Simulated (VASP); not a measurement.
# Hf2TiN3 (P-3m1) in VASP: a series of runs

Runs on Hf2TiN3. Level: PBE. Tasks: relaxation of shape and atoms at fixed volume.

Program: VASP 6.6.1. These are calculated values, not measurements. Logs are shortened: lines on timing, memory, paths and dates and some standing lists are left out, and cuts for length are marked.

## 1. The cell of the first run

It takes space group P-3m1 (No. 164, trigonal). The conventional cell has a = 3.227 Å, b = 3.227 Å, c = 7.820 Å, α = 90.00°, β = 90.00°, γ = 120.00°. Within 3.0 Å of Hf (site symmetry 3m) lie 6 N at 2.27 to 2.32 Å. Ti (site symmetry -3m) has 6 N at 2.24 Å within 3.0 Å. Within 3.3 Å of N (site symmetry 3m) lie 3 Ti at 2.24 Å and 3 Hf at 2.27 Å and 12 N at 3.11 to 3.25 Å. N (site symmetry -3m) has 6 Hf at 2.32 Å within 3.1 Å.

## 2. Relaxation of shape and atoms at fixed volume, PBE (11.75 Å³/atom)

Input file INCAR:

```
PREC = Accurate
ENCUT = 600
EDIFF = 1E-7
ISMEAR = 0
SIGMA = 0.1
LREAL = F
LASPH = T
NELM = 60
ALGO = Normal
ISIF = 4
LWAVE = F
LCHARG = F
GGA = PE
IBRION = 2
NSW = 50
EDIFFG = -0.01
```

Input file KPOINTS:

```
Automatic mesh
0
Gamma
  12 12 6
```

Input file POSCAR:

```
Hf2TiN3
1.0
    3.2270042047      0.0000000000      0.0000000000
   -1.6135021023      2.7946676194      0.0000000000
    0.0000000000      0.0000000000      7.8195294204
Hf Ti N
2 1 3
Direct
    0.3333333333      0.6666666667      0.6759215505
    0.6666666667      0.3333333333      0.3240784495
    0.0000000000      0.0000000000      0.0000000000
    0.6666666667      0.3333333333      0.8410238073
    0.0000000000      0.0000000000      0.5000000000
    0.3333333333      0.6666666667      0.1589761927
```

Potentials or basis: VASP PAW PBE potentials, release 64 (Hf_pv, Ti_sv, N).

Command:

```bash
$ cat potpaw_PBE.64/Hf_pv/POTCAR potpaw_PBE.64/Ti_sv/POTCAR potpaw_PBE.64/N/POTCAR > POTCAR
$ mpirun -np 1 vasp_std > vasp.out
```

OUTCAR:

```text
PREC = Accurate
   ENCUT = 600
   EDIFF = 1E-7
   ISMEAR = 0
   LREAL = F
   LASPH = T
   NELM = 60
   ISIF = 4
   GGA = PE
   IBRION = 2
   NSW = 50
   EDIFFG = -0.01

 ion  position               nearest neighbor table
   1  0.333  0.667  0.676-   4 2.27   4 2.27   4 2.27   5 2.32   5 2.32   5 2.32   3 3.15   3 3.15
                             3 3.15   2 3.32   2 3.32   2 3.32
   2  0.667  0.333  0.324-   6 2.27   6 2.27   6 2.27   5 2.32   5 2.32   5 2.32   3 3.15   3 3.15
                             3 3.15   1 3.32   1 3.32   1 3.32
   3  0.000  0.000  0.000-   4 2.24   6 2.24   6 2.24   4 2.24   4 2.24   6 2.24   1 3.15   2 3.15
                             1 3.15   2 3.15   1 3.15   2 3.15
   4  0.667  0.333  0.841-   3 2.24   3 2.24   3 2.24   1 2.27   1 2.27   1 2.27
   5  0.000  0.000  0.500-   1 2.32   2 2.32   1 2.32   2 2.32   2 2.32   1 2.32
   6  0.333  0.667  0.159-   3 2.24   3 2.24   3 2.24   2 2.27   2 2.27   2 2.27

  LATTYP: Found a hexagonal cell.
 ALAT       =     3.2270042047
 C/A-ratio  =     2.4231543947

  Lattice vectors:

 A1 = (   3.2270042047,   0.0000000000,   0.0000000000)
 A2 = (  -1.6135021023,   2.7946676194,   0.0000000000)
 A3 = (   0.0000000000,   0.0000000000,   7.8195294204)

Analysis of symmetry for initial positions (statically):
=====================================================================
 Subroutine PRICEL returns:
 Original cell was already a primitive cell.

 Routine SETGRP: Setting up the symmetry group for a
 hexagonal supercell.

 Subroutine GETGRP returns: Found 12 space group operations
 (whereof 12 operations were pure point group operations)
 out of a pool of 24 trial point group operations.

The static configuration has the point symmetry D_3d.

Analysis of symmetry for dynamics (positions and initial velocities):
=====================================================================
 Subroutine PRICEL returns:
 Original cell was already a primitive cell.

 Routine SETGRP: Setting up the symmetry group for a
 hexagonal supercell.

 Subroutine GETGRP returns: Found 12 space group operations
 (whereof 12 operations were pure point group operations)
 out of a pool of 24 trial point group operations.

The dynamic configuration has the point symmetry D_3d.

 Subroutine INISYM returns: Found 12 space group operations
 (whereof 12 operations are pure point group operations),
 and found     1 'primitive' translations

----------------------------------------------------------------------------------------

                                     Primitive cell

  volume of cell :      70.5197

  direct lattice vectors                    reciprocal lattice vectors
     3.227004205  0.000000000  0.000000000     0.309884939  0.178912153  0.000000000
    -1.613502102  2.794667619  0.000000000     0.000000000  0.357824305  0.000000000
     0.000000000  0.000000000  7.819529420     0.000000000  0.000000000  0.127884934

  length of vectors
     3.227004205  3.227004205  7.819529420     0.357824305  0.357824305  0.127884934

  position of ions in fractional coordinates (direct lattice)
     0.333333333  0.666666667  0.675921551
     0.666666667  0.333333333  0.324078449
     0.000000000  0.000000000  0.000000000
     0.666666667  0.333333333  0.841023807
     0.000000000  0.000000000  0.500000000
     0.333333333  0.666666667  0.158976193

  ion indices of the primitive-cell ions
   primitive index   ion index
                 1           1
                 2           2
                 3           3
                 4           4
                 5           5
                 6           6

----------------------------------------------------------------------------------------

 KPOINTS: Automatic mesh

Automatic generation of k-mesh.
 Grid dimensions read from file:
 generate k-points for:   12   12    6

 Generating k-lattice:

  Cartesian coordinates                     Fractional coordinates (reciprocal lattice)
     0.025823745  0.014909346  0.000000000     0.083333333  0.000000000  0.000000000
     0.000000000  0.029818692  0.000000000     0.000000000  0.083333333  0.000000000
     0.000000000  0.000000000  0.021314156     0.000000000  0.000000000  0.166666667

  Length of vectors
     0.029818692  0.029818692  0.021314156

  Shift w.r.t. Gamma in fractional coordinates (k-lattice)
     0.000000000  0.000000000  0.000000000

 Subroutine IBZKPT returns following result:
 ===========================================

 Found    100 irreducible k-points:

 Following reciprocal coordinates:
            Coordinates               Weight
  0.000000  0.000000  0.000000      1.000000
  0.083333 -0.000000  0.000000      6.000000
  0.166667 -0.000000  0.000000      6.000000
  0.250000  0.000000  0.000000      6.000000
  0.333333 -0.000000  0.000000      6.000000
  0.416667  0.000000  0.000000      6.000000
[... 16 lines left out ...]
  0.166667 -0.000000  0.166667      6.000000
  0.000000  0.166667  0.166667      6.000000
 [... further k-points ...]
   k-points           NKPTS =    100   k-points in BZ     NKDIM =    100   number of bands    NBANDS=     28
   number of dos      NEDOS =    301   number of ions     NIONS =      6
   total plane-waves  NPLWV =  50176
   dimension x,y,z NGX =    28 NGY =   28 NGZ =   64
   dimension x,y,z NGXF=    56 NGYF=   56 NGZF=  128
   ions per type =               2   1   3
   NGX,Y,Z   is equivalent  to a cutoff of  14.42, 14.42, 13.61 a.u.
   NGXF,Y,Z  is equivalent  to a cutoff of  28.85, 28.85, 27.21 a.u.
 SYSTEM =  unknown system
   PREC   = accura    normal or accurate (medium, high low for compatibility)
   ISTART =      0    job   : 0-new  1-cont  2-samecut
   ICHARG =      2    charge: 1-file 2-atom 10-const
   ISPIN  =      1    spin polarized calculation?
   LNONCOLLINEAR =      F non collinear calculations
   LSORBIT =      F    spin-orbit coupling
   LASPH  =      T    aspherical Exc in radial PAW
   ENCUT  =  600.0 eV  44.10 Ry    6.64 a.u.   6.45  6.45 15.62*2*pi/ulx,y,z
   NELM   =     60;   NELMIN=  2; NELMDL= -5     # of ELM steps
   EDIFF  = 0.1E-06   stopping-criterion for ELM
   LREAL  =      F    real-space projection
   EDIFFG = -.1E-01   stopping-criterion for IOM
   NSW    =     50    number of steps for IOM
   IBRION =      2    ionic relax: 0-MD 1-quasi-New 2-CG
   NFREE  =      1    steps in history (QN), initial steepest desc. (CG)
   ISIF   =      4    stress and relaxation
   ISYM   =      2    0-nonsym 1-usesym 2-fastsym
   POTIM  = 0.5000    time-step for ionic-motion
   TEBEG  =    0.0;   TEEND  =   0.0 temperature during run
   PSTRESS=    0.0 pullay stress
   NELECT =      47.0000    total number of electrons
   NUPDOWN=      -1.0000    fix difference up-down
   EMIN   =  10.00;   EMAX   =-10.00  energy-range for DOS
   EFERMI =   0.00;   METHOD = LEGACY
   ISMEAR =     0;   SIGMA  =   0.10  broadening in eV -4-tet -1-fermi 0-gaus
   EFERMI_NEDOS =   21; number of points for ismear=-14 and -15
   IALGO  =     38    algorithm
   IMIX   =      4    mixing-type and parameters
     AMIX     =   0.40;   BMIX     =  1.00
     AMIX_MAG =   1.60;   BMIX_MAG =  1.00
  volume/ion in A,a.u.               =      11.75        79.32
  Fermi-wavevector in a.u.,A,eV,Ry     =   1.430004  2.702316 27.822721  2.044912
  Thomas-Fermi vector in A             =   2.549897
   LORBIT       =      0    0 simple, 1 ext, 2 COOP (PROOUT), +10 PAW based schemes
   GGA     = PE    functional components
   LHFCALC =     F    Hartree Fock is set to
   AEXX    =    0.0000 exact exchange contribution
   IVDW    =     0    specifies the selected vdW correction
   LEPSILON=     F    determine dielectric tensor
   LRPA    =     F    only Hartree local field effects (RPA)
 conjugate gradient relaxation of ions
 non-spin polarized calculation
 Gauss-broadening in eV      SIGMA  =   0.10
  energy-cutoff  :      600.00
  volume of cell :       70.52
 maximum number of plane-waves:      2384
 NGX is ok and might be reduce to    28

--------------------------------------- Ionic step        1  -------------------------------------------

 number of electron      46.9999997 magnetization

 Free energy of the ion-electron system (eV)
  ---------------------------------------------------
  ext. energy  EPLUGINS =         0.00000000
  ---------------------------------------------------
  free energy    TOTEN  =       -62.86561818 eV

  energy without entropy =      -62.85456524  energy(sigma->0) =      -62.86009171

------------------------ aborting loop because EDIFF is reached ----------------------------------------

  FORCE on cell =-STRESS in cart. coord.  units (eV):
  Direction    XX          YY          ZZ          XY          YZ          ZX
  --------------------------------------------------------------------------------------
  -------------------------------------------------------------------------------------
  Total       -6.5995367     -6.5995367     -6.5599514     -0.0000000      0.0000000      0.0000000
  in kB     -149.9386931   -149.9386931   -149.0393306     -0.0000000      0.0000000      0.0000000
  external PRESSURE =    -149.6389056 kB  Pullay stress =       0.0000000 kB
[... 105 lines left out ...]
  energy  without entropy=      -62.8600821870  energy(sigma->0) =      -62.86546586

--------------------------------------- Ionic step        4  -------------------------------------------

 number of electron      46.9999997 magnetization

 Free energy of the ion-electron system (eV)
  ---------------------------------------------------
  ext. energy  EPLUGINS =         0.00000000
  ---------------------------------------------------
  free energy    TOTEN  =       -62.87112498 eV

  energy without entropy =      -62.86029974  energy(sigma->0) =      -62.86571236

 E-fermi :   8.4497     XC(G=0): -12.3918

 val. band max:        8.4272494507   @ k =   0.3333   0.2500   0.5000
 cond. band min:       8.4506235224   @ k =   0.3333  -0.0000   0.0000
 fundamental gap:      0.0233740717
 Fermi energy:         8.4496676529

 k-point     1 :       0.0000    0.0000    0.0000
  band No.  band energies     occupation
      1     -49.4522      2.00000
      2     -25.7726      2.00000
      3     -25.5997      2.00000
      4     -25.5997      2.00000
      5     -23.4487      2.00000
      6     -23.0929      2.00000
[... 733 lines left out ...]
     27       9.6787      0.00000
     28       9.7815      0.00000

 [... further k-points ...]

------------------------ aborting loop because EDIFF is reached ----------------------------------------

  FORCE on cell =-STRESS in cart. coord.  units (eV):
  Direction    XX          YY          ZZ          XY          YZ          ZX
  --------------------------------------------------------------------------------------
  -------------------------------------------------------------------------------------
  Total       -6.3983960     -6.3983960     -6.3709932     -0.0000000     -0.0000000      0.0000000
  in kB     -145.3688598   -145.3688598   -144.7462806     -0.0000000     -0.0000000      0.0000000
  external PRESSURE =    -145.1613334 kB  Pullay stress =       0.0000000 kB
[... 21 lines left out ...]
  FREE ENERGIE OF THE ION-ELECTRON SYSTEM (eV)
  ---------------------------------------------------
  free  energy   TOTEN  =       -62.8711249825 eV

  energy  without entropy=      -62.8602997441  energy(sigma->0) =      -62.86571236

 reached required accuracy - stopping structural energy minimisation
```

Run time: 14 min. Hardware: 1 thread of Intel Xeon 8259CL, shared host; peak memory 0.4 GiB.

What came out:

- Free energy: -62.8711 eV
- Energy gained by relaxing: 0.9 meV/atom
- Ionic steps: 4
- Pressure after relaxing: -14.5 GPa
- Largest force after relaxing: 0.007 eV/Å
- Band gap on the k mesh: zero (an odd number of electrons rules out a gap without spin polarisation)

Forces in eV/Å, atoms in the order of the input:
```
Hf   0.000  0.000 -0.007
Hf   0.000  0.000  0.007
Ti   0.000  0.000  0.000
N    0.000  0.000 -0.003
N    0.000  0.000  0.000
N    0.000  0.000  0.003
```

The path:
```
step  energy change (eV)  largest force (eV/Å)  pressure (GPa)  volume (Å³)
   1              0.0000                0.2468          -14.96        70.52
   2             -0.0043                0.1091          -14.71        70.52
   3             -0.0052                0.0532          -14.53        70.52
   4             -0.0055                0.0075          -14.52        70.52
```

Final structure:
```
CELL_PARAMETERS angstrom
3.22816 0.00000 0.00000
-1.61408 2.79567 0.00000
0.00000 0.00000 7.81393
ATOMIC_POSITIONS crystal
Hf 0.33333 0.66667 0.67611
Hf 0.66667 0.33333 0.32389
Ti 0.00000 0.00000 0.00000
N 0.66667 0.33333 0.83821
N 0.00000 0.00000 0.50000
N 0.33333 0.66667 0.16179
```

Levels at points of the mesh, in eV from the Fermi level:
```tsv
k point	band 22	band 23	band 24	band 25	band 26	band 27
(0.00, 0.00, 0.00)	-2.58	-0.46	-0.46	-0.28	0.98	1.03
(0.50, 0.00, 0.00)	-3.43	-3.11	0.68	1.00	1.40	1.57
(0.00, 0.00, 0.50)	-3.60	-0.14	-0.14	-0.09	0.43	0.75
(0.50, 0.00, 0.50)	-3.95	-1.67	-1.26	1.40	1.53	2.52
```

Caveat: spin-orbit coupling is left out, which moves the levels of the heavy elements; an odd number of electrons without spin polarisation forces a metal; a magnetic or distorted state may lie lower.

[end of part 1 of 2]

The gap in the log of VASP goes by the Fermi energy; the results here count the filled bands.